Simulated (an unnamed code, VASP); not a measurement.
# One calculation of BaTiO3, two programs

INCAR

```
SYSTEM = BaTiO3
  PREC = Accurate
  ENCUT = 1340
  EDIFF = 1E-6
  ISMEAR = -1
  SIGMA = 0.05
  LREAL = .FALSE.
  LASPH = .TRUE.
  NELM = 120
  ALGO = Normal
  ISIF = 2
  LWAVE = .FALSE.
  LCHARG = .FALSE.
  GGA = PE
  NBANDS = 28
  GGA_COMPAT = .FALSE.
```

File KPOINTS:

```
regular mesh
0
G
  7 7 7
  0 0 0
```

Contents of POSCAR:

```
BaTiO3
1.0
    4.0845689666      0.0000000000      0.0000000000
    0.0000000000      4.0845689666      0.0000000000
    0.0000000000      0.0000000000      4.0845689666
Ba Ti O
1 1 3
Direct
    0.5000000000      0.5000000000      0.5000000000
    0.0000000000      0.0000000000      0.0000000000
    0.0000000000      0.0000000000      0.5000000000
    0.0000000000      0.5000000000      0.0000000000
    0.5000000000      0.0000000000      0.0000000000
```

input.yaml

```yaml
crystal:
  lattice:
    - [4.0845689666, 0.0, 0.0]
    - [0.0, 4.0845689666, 0.0]
    - [0.0, 0.0, 4.0845689666]
  atoms:
    - { symbol: Ba, position: [0.5, 0.5, 0.5] }
    - { symbol: Ti, position: [0.0, 0.0, 0.0] }
    - { symbol: O, position: [0.0, 0.0, 0.5] }
    - { symbol: O, position: [0.0, 0.5, 0.0] }
    - { symbol: O, position: [0.5, 0.0, 0.0] }
hamiltonian:
  xc: pbe
  pseudopotentials: { kind: paw, paw: { folder: soft_1 } }
kpoints:
  mp_grid: { grid: [7, 7, 7] }
scf:
  occupations: { method: fermi_dirac, width: 0.05 }
output:
  forces: true
  stress: true
  eigenvalues: true
  write_density: true
  write_potential: true
  elf: true
  volumetric_format: npy
```

Alike in both runs: task single point; functional PBE; k mesh 7 × 7 × 7; occupations fermi-dirac, width 0.05 eV; no spin polarisation.

|  | VASP | unnamed code |
| --- | --- | --- |
| version | VASP 6.6.1 | unnamed code |
| potentials or method | VASP PAW PBE potentials, release 64 (Ba_sv, Ti_sv, O_h) | unnamed-code PAW soft_1 |
| plane-wave cutoff (eV) | 1340 | 420 |
| valence electrons in the cell | 40 | 40 |

The unnamed code gave:

* gap on the k mesh at the Fermi level (eV): 1.74
* least direct gap on the mesh (eV): 1.84
* pressure (GPa): -7.0

Question: Estimate VASP's values.

Answer: gap on the k mesh at the Fermi level (eV): 1.68; least direct gap on the mesh (eV): 1.82; pressure (GPa): -5.8.

Spin-orbit coupling is off throughout. Noted on the unnamed code's run: odd divisions of the mesh miss points on the zone boundary, where band edges often lie, so the gap on the mesh can be too wide.

How long it took:

|  | VASP | unnamed code |
| --- | --- | --- |
| wall time | not given | 3.2 s |
| run on | 1 core | 1 thread |
| processor | Intel Xeon Platinum 8375C (Ice Lake) | Intel Xeon at 2.3 GHz |
| launch command | `mpirun -np 1 vasp_std > vasp.out` | `dft run input.yaml --threads 1 --pin off --max-ram 3584MiB --backend cpu --events-out ev --progress --plain --runs-dir out` |

Each time is that of a single run on a shared host, so it is rough. A time includes anything else that the run computed. The unnamed code was a development build. These times show the scale of the cost.
